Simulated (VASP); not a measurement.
Input of a VASP 6.6.1 run:

INCAR

```
PREC = Accurate
ENCUT = 520
EDIFF = 1E-6
ISMEAR = 0
SIGMA = 0.1
LREAL = False
LASPH = True
NELM = 100
ALGO = Fast
ISIF = 2
LWAVE = False
LCHARG = False
LDIPOL = True
IDIPOL = 3
DIPOL = 0.5 0.5 0.297
GGA = PE
NBANDS = 36
```

File KPOINTS:

```
regular mesh
0
Gamma
  5 5 1
```

File POSCAR:

```
Al6N
1.0
    5.7143028096      0.0000000000      0.0000000000
    0.0000000000      5.7143028096      0.0000000000
    0.0000000000      0.0000000000     22.1750227687
Al N
12 2
Direct
    0.2500000000      0.2500000000      0.1803831293
    0.2500000000      0.7500000000      0.1803831293
    0.7500000000      0.2500000000      0.1803831293
    0.7500000000      0.7500000000      0.1803831293
    0.0000000000      0.0000000000      0.2744094920
    0.0000000000      0.5000000000      0.2744094920
    0.5000000000      0.0000000000      0.2744094920
    0.5000000000      0.5000000000      0.2744094920
    0.2500000000      0.2500000000      0.3686590473
    0.2500000000      0.7500000000      0.3686590473
    0.7500000000      0.2500000000      0.3686590473
    0.7500000000      0.7500000000      0.3686590473
    0.3889628322      0.5000000000      0.4335969739
    0.6110371678      0.5000000000      0.4335969739
```

Potentials or basis: VASP PAW PBE potentials, release 64 (Al, N).

Launch:

```sh
$ cat potpaw_PBE.64/Al/POTCAR potpaw_PBE.64/N/POTCAR > POTCAR
$ mpirun -np 1 vasp_std > vasp.out
```

(1) Predict the largest force.

(2) What does it give for the band gap on the k mesh?

Results:

(1) 0.735 eV/Å.

(2) zero (bands 23 and 24 overlap by 0.63 eV).

Timing: the PBE single point behind this (14 atoms in its input) took 9.7 min (wall time) on one MPI rank of virtual AMD Turin. The host was shared with other jobs.
